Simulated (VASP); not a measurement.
# GaSb (F-43m) in VASP: further runs

The runs below take GaSb through relaxation of cell and atoms, single point, with PBE.

Everything below comes from runs of VASP 6.6.1. Logs are shortened: lines on timing, memory, paths and dates and some standing lists are left out, and cuts for length are marked.

### Step 1. The cell of the first run

The structure is cubic, space group F-43m (No. 216). The conventional cell has a = 6.096 Å, b = 6.096 Å, c = 6.096 Å, α = 90.00°, β = 90.00°, γ = 90.00°. Within 3.5 Å of Ga (site symmetry -43m) lie 4 Sb at 2.64 Å. Within 3.5 Å of Sb (site symmetry -43m) lie 4 Ga at 2.64 Å.

### Step 2. Relaxation of cell and atoms, PBE

Contents of INCAR:

```
PREC = Accurate
ENCUT = 500
EDIFF = 1E-7
ISMEAR = 0
SIGMA = 0.01
LREAL = False
LASPH = True
NELM = 120
ALGO = Normal
ISIF = 3
LWAVE = False
LCHARG = False
GGA = PE
IBRION = 2
NSW = 100
EDIFFG = -0.002
GGA_COMPAT = False
NELMIN = 4
```

Contents of KPOINTS:

```
Automatic mesh
0
Gamma
  10 10 10
```

Contents of POSCAR:

```
GaSb
1.0
    0.0000000000      3.0480000000      3.0480000000
    3.0480000000      0.0000000000      3.0480000000
    3.0480000000      3.0480000000      0.0000000000
Ga Sb
1 1
Direct
    0.0000000000      0.0000000000      0.0000000000
    0.2500000000      0.2500000000      0.2500000000
```

Potentials or basis: VASP PAW PBE potentials, release 64 (Ga_d, Sb).

Command:

```bash
cat potpaw_PBE.64/Ga_d/POTCAR potpaw_PBE.64/Sb/POTCAR > POTCAR
mpirun -np 1 vasp_std > vasp.out
```

OUTCAR:

```text
PREC = Accurate
   ENCUT = 500
   EDIFF = 1E-7
   ISMEAR = 0
   LREAL = False
   LASPH = True
   NELM = 120
   ISIF = 3
   GGA = PE
   IBRION = 2
   NSW = 100
   EDIFFG = -0.002
   NELMIN = 4

 ion  position               nearest neighbor table
   1  0.000  0.000  0.000-   2 2.64   2 2.64   2 2.64   2 2.64
   2  0.250  0.250  0.250-   1 2.64   1 2.64   1 2.64   1 2.64

  LATTYP: Found a face centered cubic cell.
 ALAT       =     6.0960000000

  Lattice vectors:

 A1 = (   0.0000000000,   3.0480000000,   3.0480000000)
 A2 = (   3.0480000000,   0.0000000000,   3.0480000000)
 A3 = (   3.0480000000,   3.0480000000,   0.0000000000)

Analysis of symmetry for initial positions (statically):
=====================================================================
 Subroutine PRICEL returns:
 Original cell was already a primitive cell.

 Routine SETGRP: Setting up the symmetry group for a
 face centered cubic supercell.

 Subroutine GETGRP returns: Found 24 space group operations
 (whereof 24 operations were pure point group operations)
 out of a pool of 48 trial point group operations.

The static configuration has the point symmetry T_d .

Analysis of symmetry for dynamics (positions and initial velocities):
=====================================================================
 Subroutine PRICEL returns:
 Original cell was already a primitive cell.

 Routine SETGRP: Setting up the symmetry group for a
 face centered cubic supercell.

 Subroutine GETGRP returns: Found 24 space group operations
 (whereof 24 operations were pure point group operations)
 out of a pool of 48 trial point group operations.

The dynamic configuration has the point symmetry T_d .

 Subroutine INISYM returns: Found 24 space group operations
 (whereof 24 operations are pure point group operations),
 and found     1 'primitive' translations

----------------------------------------------------------------------------------------

                                     Primitive cell

  volume of cell :      56.6337

  direct lattice vectors                    reciprocal lattice vectors
     0.000000000  3.048000000  3.048000000    -0.164041995  0.164041995  0.164041995
     3.048000000  0.000000000  3.048000000     0.164041995 -0.164041995  0.164041995
     3.048000000  3.048000000  0.000000000     0.164041995  0.164041995 -0.164041995

  length of vectors
     4.310522938  4.310522938  4.310522938     0.284129069  0.284129069  0.284129069

  position of ions in fractional coordinates (direct lattice)
     0.000000000  0.000000000  0.000000000
     0.250000000  0.250000000  0.250000000

  ion indices of the primitive-cell ions
   primitive index   ion index
                 1           1
                 2           2

----------------------------------------------------------------------------------------

 KPOINTS: Automatic mesh

Automatic generation of k-mesh.
 Grid dimensions read from file:
 generate k-points for:   10   10   10

 Generating k-lattice:

  Cartesian coordinates                     Fractional coordinates (reciprocal lattice)
    -0.016404199  0.016404199  0.016404199     0.100000000  0.000000000  0.000000000
     0.016404199 -0.016404199  0.016404199     0.000000000  0.100000000  0.000000000
     0.016404199  0.016404199 -0.016404199     0.000000000  0.000000000  0.100000000

  Length of vectors
     0.028412907  0.028412907  0.028412907

  Shift w.r.t. Gamma in fractional coordinates (k-lattice)
     0.000000000  0.000000000  0.000000000

 Subroutine IBZKPT returns following result:
 ===========================================

 Found     47 irreducible k-points:

 Following reciprocal coordinates:
            Coordinates               Weight
  0.000000  0.000000  0.000000      1.000000
  0.100000  0.000000  0.000000      8.000000
  0.200000  0.000000  0.000000      8.000000
  0.300000  0.000000  0.000000      8.000000
  0.400000  0.000000  0.000000      8.000000
  0.500000  0.000000  0.000000      4.000000
[... 16 lines left out ...]
  0.300000  0.300000  0.000000      6.000000
  0.400000  0.300000  0.000000     24.000000
 [... further k-points ...]
   k-points           NKPTS =     47   k-points in BZ     NKDIM =     47   number of bands    NBANDS=     13
   number of dos      NEDOS =    301   number of ions     NIONS =      2
   total plane-waves  NPLWV =  32768
   dimension x,y,z NGX =    32 NGY =   32 NGZ =   32
   dimension x,y,z NGXF=    64 NGYF=   64 NGZF=   64
   ions per type =               1   1
   NGX,Y,Z   is equivalent  to a cutoff of  12.34, 12.34, 12.34 a.u.
   NGXF,Y,Z  is equivalent  to a cutoff of  24.68, 24.68, 24.68 a.u.
 SYSTEM =  unknown system
   PREC   = accura    normal or accurate (medium, high low for compatibility)
   ISTART =      0    job   : 0-new  1-cont  2-samecut
   ICHARG =      2    charge: 1-file 2-atom 10-const
   ISPIN  =      1    spin polarized calculation?
   LNONCOLLINEAR =      F non collinear calculations
   LSORBIT =      F    spin-orbit coupling
   LASPH  =      T    aspherical Exc in radial PAW
   ENCUT  =  500.0 eV  36.75 Ry    6.06 a.u.   7.86  7.86  7.86*2*pi/ulx,y,z
   NELM   =    120;   NELMIN=  4; NELMDL= -5     # of ELM steps
   EDIFF  = 0.1E-06   stopping-criterion for ELM
   LREAL  =      F    real-space projection
   EDIFFG = -.2E-02   stopping-criterion for IOM
   NSW    =    100    number of steps for IOM
   IBRION =      2    ionic relax: 0-MD 1-quasi-New 2-CG
   NFREE  =      1    steps in history (QN), initial steepest desc. (CG)
   ISIF   =      3    stress and relaxation
   ISYM   =      2    0-nonsym 1-usesym 2-fastsym
   POTIM  = 0.5000    time-step for ionic-motion
   TEBEG  =    0.0;   TEEND  =   0.0 temperature during run
   PSTRESS=    0.0 pullay stress
   NELECT =      18.0000    total number of electrons
   NUPDOWN=      -1.0000    fix difference up-down
   EMIN   =  10.00;   EMAX   =-10.00  energy-range for DOS
   EFERMI =   0.00;   METHOD = LEGACY
   ISMEAR =     0;   SIGMA  =   0.01  broadening in eV -4-tet -1-fermi 0-gaus
   EFERMI_NEDOS =   21; number of points for ismear=-14 and -15
   IALGO  =     38    algorithm
   IMIX   =      4    mixing-type and parameters
     AMIX     =   0.40;   BMIX     =  1.00
     AMIX_MAG =   1.60;   BMIX_MAG =  1.00
  volume/ion in A,a.u.               =      28.32       191.09
  Fermi-wavevector in a.u.,A,eV,Ry     =   1.117225  2.111249 16.982684  1.248192
  Thomas-Fermi vector in A             =   2.253846
   LORBIT       =      0    0 simple, 1 ext, 2 COOP (PROOUT), +10 PAW based schemes
   GGA     = PE    functional components
   LHFCALC =     F    Hartree Fock is set to
   AEXX    =    0.0000 exact exchange contribution
   IVDW    =     0    specifies the selected vdW correction
   LEPSILON=     F    determine dielectric tensor
   LRPA    =     F    only Hartree local field effects (RPA)
 conjugate gradient relaxation of ions
 non-spin polarized calculation
 Gauss-broadening in eV      SIGMA  =   0.01
  energy-cutoff  :      500.00
  volume of cell :       56.63
 maximum number of plane-waves:      1459
   NGX = 15   NGY = 15   NGZ = 15

--------------------------------------- Ionic step        1  -------------------------------------------

 number of electron      17.9999984 magnetization

 Free energy of the ion-electron system (eV)
  ---------------------------------------------------
  ext. energy  EPLUGINS =         0.00000000
  ---------------------------------------------------
  free energy    TOTEN  =        -7.34076489 eV

  energy without entropy =       -7.34076489  energy(sigma->0) =       -7.34076489

 E-fermi :   5.0487     XC(G=0):  -9.1367

 val. band max:        4.9808252689   @ k =   0.0000   0.0000   0.0000
 cond. band min:       5.0944153246   @ k =   0.0000   0.0000   0.0000
 fundamental gap:      0.1135900556
 Fermi energy:         5.0487133344

 k-point     1 :       0.0000    0.0000    0.0000
  band No.  band energies     occupation
      1     -10.0754      2.00000
      2     -10.0754      2.00000
      3     -10.0754      2.00000
      4     -10.0240      2.00000
      5     -10.0240      2.00000
      6      -6.5713      2.00000
      7       4.9808      2.00000
      8       4.9808      2.00000
      9       4.9808      2.00000
     10       5.0944      0.00000
     11       7.7538      0.00000
     12       7.7538      0.00000
     13       7.7538      0.00000

 k-point     2 :       0.1000    0.0000    0.0000
  band No.  band energies     occupation
      1     -10.0783      2.00000
      2     -10.0742      2.00000
      3     -10.0742      2.00000
      4     -10.0242      2.00000
      5     -10.0242      2.00000
      6      -6.4671      2.00000
      7       3.4081      2.00000
      8       4.8056      2.00000
      9       4.8056      2.00000
     10       6.0010      0.00000
     11       7.9930      0.00000
     12       7.9930      0.00000
     13       8.1638      0.00000
[... 401 lines left out ...]
 VOLUME and BASIS-vectors are now :
 -----------------------------------------------------------------------------
  energy-cutoff  :      500.00
  volume of cell :       61.10
      direct lattice vectors                 reciprocal lattice vectors
    -0.000000000  3.126045635  3.126045635    -0.159946481  0.159946481  0.159946481
     3.126045635  0.000000000  3.126045635     0.159946481 -0.159946481  0.159946481
     3.126045635  3.126045635  0.000000000     0.159946481  0.159946481 -0.159946481

 POSITION                                       TOTAL-FORCE (eV/Angst)
 -----------------------------------------------------------------------------------
      3.12605      3.12605      0.00000         0.000000      0.000000      0.000000
      1.56302      1.56302      1.56302         0.000000     -0.000000     -0.000000
 -----------------------------------------------------------------------------------
    total drift:                                0.000001      0.000001      0.000001

  FREE ENERGIE OF THE ION-ELECTRON SYSTEM (eV)
  ---------------------------------------------------
  free  energy   TOTEN  =        -7.3687266909 eV

  energy  without entropy=       -7.3687112646  energy(sigma->0) =       -7.36871898

--------------------------------------- Ionic step        3  -------------------------------------------

 number of electron      18.0000015 magnetization

 Free energy of the ion-electron system (eV)
  ---------------------------------------------------
  ext. energy  EPLUGINS =         0.00000000
  ---------------------------------------------------
  free energy    TOTEN  =        -7.37121716 eV

  energy without entropy =       -7.37120174  energy(sigma->0) =       -7.37120945

 E-fermi :   4.3969     XC(G=0):  -8.8821

 val. band max:        4.3938972560   @ k =   0.0000   0.0000   0.0000
 cond. band min:       4.7021756492   @ k =   0.5000   0.0000   0.0000
 fundamental gap:      0.3082783932
 Fermi energy:         4.3969428010

 k-point     1 :       0.0000    0.0000    0.0000
  band No.  band energies     occupation
      1     -10.5528      2.00000
      2     -10.5528      2.00000
      3     -10.5528      2.00000
      4     -10.5100      2.00000
      5     -10.5100      2.00000
      6      -6.7605      2.00000
      7       4.0970      2.00000
      8       4.3939      1.33334
      9       4.3939      1.33334
     10       4.3939      1.33332
     11       7.1820      0.00000
     12       7.1820      0.00000
     13       7.1820      0.00000

 k-point     2 :       0.1000    0.0000    0.0000
  band No.  band energies     occupation
      1     -10.5550      2.00000
      2     -10.5518      2.00000
      3     -10.5518      2.00000
      4     -10.5101      2.00000
      5     -10.5101      2.00000
      6      -6.6638      2.00000
      7       2.7341      2.00000
      8       4.2362      2.00000
      9       4.2362      2.00000
     10       5.1866      0.00000
     11       7.4018      0.00000
     12       7.4018      0.00000
     13       7.5161      0.00000
[... 365 lines left out ...]
 VOLUME and BASIS-vectors are now :
 -----------------------------------------------------------------------------
  energy-cutoff  :      500.00
  volume of cell :       60.05
      direct lattice vectors                 reciprocal lattice vectors
    -0.000000000  3.108084885  3.108084885    -0.160870767  0.160870767  0.160870767
     3.108084885  0.000000000  3.108084885     0.160870767 -0.160870767  0.160870767
     3.108084885  3.108084885  0.000000000     0.160870767  0.160870767 -0.160870767

 POSITION                                       TOTAL-FORCE (eV/Angst)
 -----------------------------------------------------------------------------------
      0.00000      0.00000      0.00000         0.000000      0.000000      0.000000
      1.55404      1.55404      1.55404        -0.000000     -0.000000     -0.000000
 -----------------------------------------------------------------------------------
    total drift:                                0.000001      0.000001      0.000001

  FREE ENERGIE OF THE ION-ELECTRON SYSTEM (eV)
  ---------------------------------------------------
  free  energy   TOTEN  =        -7.3712171636 eV

  energy  without entropy=       -7.3712017373  energy(sigma->0) =       -7.37120945

 reached required accuracy - stopping structural energy minimisation
```

It took 52 s on 1 thread of Intel Xeon 8481C, shared host; peak memory 0.21 GiB.

Results:

```yaml
Free_energy: -7.3712 eV
Relaxed_volume: 30.02 Å³/atom
Relaxed_cell: a = 4.395 Å, b = 4.395 Å, c = 4.395 Å, α = 60.00°, β = 60.00°, γ = 60.00°
Space_group_after_relaxing_to_0.1_Å: F-43m (No. 216)
Energy_gained_by_relaxing: 15.2 meV/atom
Ionic_steps: 3
Pressure_after_relaxing: 0.0 GPa
Band_gap_on_the_k_mesh: zero (filled and empty bands touch)
```

Step by step:
```tsv
step	energy change (eV)	largest force (eV/Å)	pressure (GPa)	volume (Å³)
1	0.0000	0.0000	3.00	56.63
2	-0.0280	0.0000	-0.74	61.10
3	-0.0305	0.0000	0.01	60.05
```

Final structure:
```
Ga Sb
1.0
     0.00000    3.10808    3.10808
     3.10808    0.00000    3.10808
     3.10808    3.10808    0.00000
Ga Sb
1 1
Direct
  0.00000 0.00000 0.00000
  0.25000 0.25000 0.25000
```

Levels at points of the mesh, in eV from the Fermi level:
```csv
k point,band 6,band 7,band 8,band 9,band 10,band 11,band 12,band 13
"(0.00, 0.00, 0.00)",-11.16,-0.30,0.00,0.00,0.00,2.79,2.79,2.79
"(0.50, 0.00, 0.00)",-9.65,-6.14,-1.08,-1.08,0.31,3.74,3.74,6.49
"(0.50, 0.50, 0.00)",-8.89,-6.60,-2.41,-2.41,0.95,1.34,8.37,8.37
```

Caveat: semilocal functionals underestimate gaps, and a narrow one can read as zero; spin-orbit coupling is left out, which moves the levels of the heavy elements.

### Step 3. Single point, PBE

This run uses another cell than the first one, of 30.00 Å³/atom.

Contents of INCAR:

```
  PREC = Accurate
  ENCUT = 500
  EDIFF = 1E-6
  ISMEAR = 0
  SIGMA = 0.1
  LREAL = F
  LASPH = T
  NELM = 120
  ALGO = Normal
  ISIF = 2
  LWAVE = F
  LCHARG = F
  GGA = PE
  NBANDS = 16
  GGA_COMPAT = F
```

Contents of KPOINTS:

```
regular mesh
0
Gamma
  12 12 12
```

Contents of POSCAR:

```
GaSb
1.0
    0.0000000000      3.1072501448      3.1072501448
    3.1072501448      0.0000000000      3.1072501448
    3.1072501448      3.1072501448      0.0000000000
Ga Sb
1 1
Direct
    0.0000000000      0.0000000000      0.0000000000
    0.2500000000      0.2500000000      0.2500000000
```

Potentials or basis: VASP PAW PBE potentials, release 64 (Ga_d, Sb).

Command:

```bash
cat potpaw_PBE.64/Ga_d/POTCAR potpaw_PBE.64/Sb/POTCAR > POTCAR
mpirun -np 1 vasp_std > vasp.out
```

Wall time 27 s (1 thread of Intel Xeon 8481C, shared host); peak memory 0.22 GiB.

It converged, with:

```
Free energy            : -7.3730 eV
Pressure               : 0.1 GPa
Band gap on the k mesh : zero (filled and empty bands touch)
```

Levels at points of the mesh, in eV from the Fermi level:
| k point | band 7 | band 8 | band 9 | band 10 | band 11 | band 12 |
| --- | --- | --- | --- | --- | --- | --- |
| (0.00, 0.00, 0.00) | -0.34 | -0.05 | -0.05 | -0.05 | 2.74 | 2.74 |
| (0.50, 0.00, 0.00) | -6.19 | -1.13 | -1.13 | 0.26 | 3.70 | 3.70 |
| (0.50, 0.50, 0.00) | -6.65 | -2.46 | -2.46 | 0.90 | 1.29 | 8.33 |

Caveat: semilocal functionals underestimate gaps, and a narrow one can read as zero; spin-orbit coupling is left out, which moves the levels of the heavy elements.

### Step 4. Relaxation of cell and atoms, PBE

This run uses another cell than the first one, of 30.00 Å³/atom.

Contents of INCAR:

```
  PREC = Accurate
  ENCUT = 500
  EDIFF = 1E-7
  ISMEAR = 0
  SIGMA = 0.1
  LREAL = F
  LASPH = T
  NELM = 120
  ALGO = Normal
  ISIF = 3
  LWAVE = F
  LCHARG = F
  GGA = PE
  IBRION = 2
  NSW = 100
  EDIFFG = -0.002
  GGA_COMPAT = F
  NELMIN = 4
```

Contents of KPOINTS:

```
Automatic mesh
0
Gamma
  12 12 12
```

POSCAR is that of step 3.

Command:

```bash
cat potpaw_PBE.64/Ga_d/POTCAR potpaw_PBE.64/Sb/POTCAR > POTCAR
mpirun -np 1 vasp_std > vasp.out
```

Run time: 71 s. Hardware: 1 thread of Intel Xeon 8481C, shared host; peak memory 0.22 GiB.

The run converged. Its results:

| Property | Result |
| --- | --- |
| Free energy | -7.3730 eV |
| Relaxed volume | 30.04 Å³/atom |
| Relaxed cell | a = 4.396 Å, b = 4.396 Å, c = 4.396 Å, α = 60.00°, β = 60.00°, γ = 60.00° |
| Space group after relaxing (to 0.1 Å) | F-43m (No. 216) |
| Energy gained by relaxing | 0.0 meV/atom |
| Ionic steps | 4 |
| Pressure after relaxing | 0.0 GPa |
| Band gap on the k mesh | zero (filled and empty bands touch) |

Final structure:
```xyz
2
Lattice="0.0000 3.1085 3.1085 3.1085 0.0000 3.1085 3.1085 3.1085 0.0000" Properties=species:S:1:pos:R:3 pbc="T T T"
Ga    3.1085    3.1085    6.2169
Sb    1.5542    1.5542    1.5542
```

Levels at points of the mesh, in eV from the Fermi level:
```tsv
k point	band 6	band 7	band 8	band 9	band 10	band 11	band 12	band 13
(0.00, 0.00, 0.00)	-11.20	-0.35	-0.05	-0.05	-0.05	2.74	2.74	2.74
(0.50, 0.00, 0.00)	-9.70	-6.19	-1.13	-1.13	0.26	3.70	3.70	6.44
(0.50, 0.50, 0.00)	-8.94	-6.65	-2.46	-2.46	0.90	1.29	8.32	8.32
```

Caveat: semilocal functionals underestimate gaps, and a narrow one can read as zero; spin-orbit coupling is left out, which moves the levels of the heavy elements.

### Step 5. Overview

```csv
task,cell,k mesh,smearing,gap on the mesh (eV),pressure (GPa),relaxed volume (Å³/atom)
relaxation of cell and atoms,"relaxed from a = 4.311 Å, angles 60.0°, 2 atoms",10 × 10 × 10,gaussian 0.01 eV,none,0.0,30.02
single point,"a = 4.394 Å, angles 60.0°, 2 atoms",12 × 12 × 12,gaussian 0.1 eV,none,0.1,-
relaxation of cell and atoms,"relaxed from a = 4.394 Å, angles 60.0°, 2 atoms",12 × 12 × 12,gaussian 0.1 eV,none,0.0,30.04
```

Alike in all rows: level PBE; potentials or basis VASP PAW PBE potentials, release 64 (Ga_d, Sb); no spin polarisation; cutoff (eV) 500.

Caveats: semilocal functionals underestimate gaps, and a narrow one can read as zero; spin-orbit coupling is left out, which moves the levels of the heavy elements.

Total energies depend on the potentials used, so only differences within one code and one set of settings carry meaning.

The gap in the log of VASP goes by the Fermi energy; the results here count the filled bands.